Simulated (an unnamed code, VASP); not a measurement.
## NaCdBr3: VASP beside the unnamed code

INCAR

```
SYSTEM = NaCdBr3
  ALGO = Normal
  EDIFF = 1E-7
  ENCUT = 520
  GGA = PE
  ISIF = 2
  ISMEAR = -1
  LASPH = .True.
  LCHARG = .False.
  LREAL = .False.
  LWAVE = .False.
  NBANDS = 28
  NELM = 60
  PREC = Accurate
  SIGMA = 0.02
```

The input KPOINTS:

```
k-points
0
Gamma
  6 6 6
  0 0 0
```

Contents of POSCAR:

```
NaCdBr3
1.0
    5.3274702541      0.0000000000      0.0000000000
    0.0000000000      5.4640720555      0.0000000000
    0.0000000000      0.0000000000      5.4640720555
Na Cd Br
1 1 3
Direct
    0.0000000000      0.0000000000      0.0000000000
    0.5000000000      0.5000000000      0.5000000000
    0.5000000000      0.5000000000      0.0000000000
    0.5000000000      0.0000000000      0.5000000000
    0.0000000000      0.5000000000      0.5000000000
```

Input for the unnamed code:

```yaml
crystal:
  lattice:
    - [5.3274702541, 0.0, 0.0]
    - [0.0, 5.4640720555, 0.0]
    - [0.0, 0.0, 5.4640720555]
  atoms:
    - { symbol: Na, position: [0.0, 0.0, 0.0] }
    - { symbol: Cd, position: [0.5, 0.5, 0.5] }
    - { symbol: Br, position: [0.5, 0.5, 0.0] }
    - { symbol: Br, position: [0.5, 0.0, 0.5] }
    - { symbol: Br, position: [0.0, 0.5, 0.5] }
kpoints:
  mp_grid: { grid: [6, 6, 6] }
  band_path:
    path: [[0.0, 0.0, 0.0], [0.0, 0.5, 0.0], [0.5, 0.5, 0.0], [0.5, 0.5, 0.5]]
    npoints: 1
hamiltonian:
  xc: pbe
scf:
  occupations: { method: fermi_dirac, width: 0.02 }
  n_extra_bands: 5
output:
  forces: true
  stress: true
  eigenvalues: true
```

Change from the starting cell: uniaxial_x strain -2.5%.

Alike in both runs: task single point; functional PBE; k mesh 6 × 6 × 6; occupations fermi-dirac, width 0.02 eV; no spin polarisation.

```csv
,VASP,unnamed code
version,VASP 6.6.1,unnamed code
potentials or method,"VASP PAW PBE potentials, release 64 (Na_pv, Cd, Br)","plane waves, PAW"
plane-wave cutoff (eV),520,420
valence electrons in the cell,40,50
```

```csv
,VASP,unnamed code,unnamed code less VASP
gap on the k mesh at the Fermi level (eV),0.81,0.82,+0.009
pressure (GPa),1.8,1.6,-0.15
"traceless stress, the component that is largest in VASP (GPa)",0.73,0.71,-0.026
```

With one functional, cell and mesh, what is left measures potentials, basis and numerics. VASP's potentials hold 40 valence electrons a cell and the unnamed code's 50, so a difference there can come from the potentials and not from the codes.

Run times:

- unnamed code: 6.7 s of wall time on 2 threads of an Arm Neoverse V1, started by `dft run input.yaml --threads 2 --pin off --max-ram 2211MiB --backend cpu --events-out ev --progress --plain --runs-dir out`.

Each time is that of a single run on a host shared with other jobs, which can slow it. A time includes anything else that the run computed. The unnamed code was a development build.
